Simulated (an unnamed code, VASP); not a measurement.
## Two plane-wave programs on CaF2

The input INCAR:

```
SYSTEM = CaF2
ALGO = Normal
EDIFF = 1E-6
ENCUT = 600
GGA = PS
GGA_COMPAT = .FALSE.
ISIF = 2
ISMEAR = 0
LASPH = .TRUE.
LCHARG = .FALSE.
LREAL = .FALSE.
LWAVE = .FALSE.
NBANDS = 19
NELM = 120
PREC = Accurate
SIGMA = 0.05
```

The input KPOINTS:

```
k-points
0
G
  8 8 8
  0 0 0
```

Contents of POSCAR:

```
CaF2
1.0
    0.0000000000      2.7103819535      2.8187972316
    2.7103819535      0.0000000000      2.8187972316
    2.7103819535      2.7103819535      0.0000000000
Ca F
1 2
Direct
    0.0000000000      0.0000000000      0.0000000000
    0.2500000000      0.2500000000      0.2500000000
    0.7500000000      0.7500000000      0.7500000000
```

Input for the unnamed code:

```yaml
crystal:
  lattice:
    - [0.0, 2.7103819535, 2.8187972316]
    - [2.7103819535, 0.0, 2.8187972316]
    - [2.7103819535, 2.7103819535, 0.0]
  atoms:
    - { symbol: Ca, position: [0.0, 0.0, 0.0] }
    - { symbol: F, position: [0.25, 0.25, 0.25] }
    - { symbol: F, position: [0.75, 0.75, 0.75] }
basis:
  ecutwfc: 420
kpoints:
  mp_grid: { grid: [8, 8, 8] }
hamiltonian:
  xc: pbesol
scf:
  occupations: { method: gaussian, width: 0.05 }
output:
  forces: true
  stress: true
  eigenvalues: true
```

Change from the starting cell: strain +0.0400 x Voigt [0, 0, 1, 0, 0, 0], atoms carried along.

Alike in both runs: task single point; functional PBEsol; k mesh 8 × 8 × 8; occupations gaussian, width 0.05 eV; no spin polarisation.

|  | VASP | unnamed code |
| --- | --- | --- |
| version | VASP 6.6.1 | unnamed code |
| potentials or method | VASP PAW PBE potentials, release 64 (Ca_sv, F), cutoff 600 eV | scalar-relativistic, plane waves, PAW |
| valence electrons in the cell | 24 | 24 |

|  | VASP | unnamed code | unnamed code less VASP |
| --- | --- | --- | --- |
| gap on the k mesh at the Fermi level (eV) | 6.89 | 6.91 | +0.020 |
| least direct gap on the mesh (eV) | 7.13 | 7.15 | +0.019 |
| pressure (GPa) | -2.9 | -3.1 | -0.17 |
| traceless stress, the component that is largest in VASP (GPa) | -3.00 | -3.03 | -0.030 |

VASP's potentials were made for PBE, not for PBEsol.

Cost of the runs:

- unnamed code: 0.66 s of wall time on 1 thread of an AMD EPYC 9R45 (Zen 5), started by `dft run input.yaml --threads 1 --pin off --max-ram 2560MiB --backend cpu --events-out ev --progress --plain --runs-dir out`.

Each time is that of a single run on a shared host, so it is rough. A run may also have computed things that aren't shown. The unnamed code was a development build. These times show the scale of the cost.
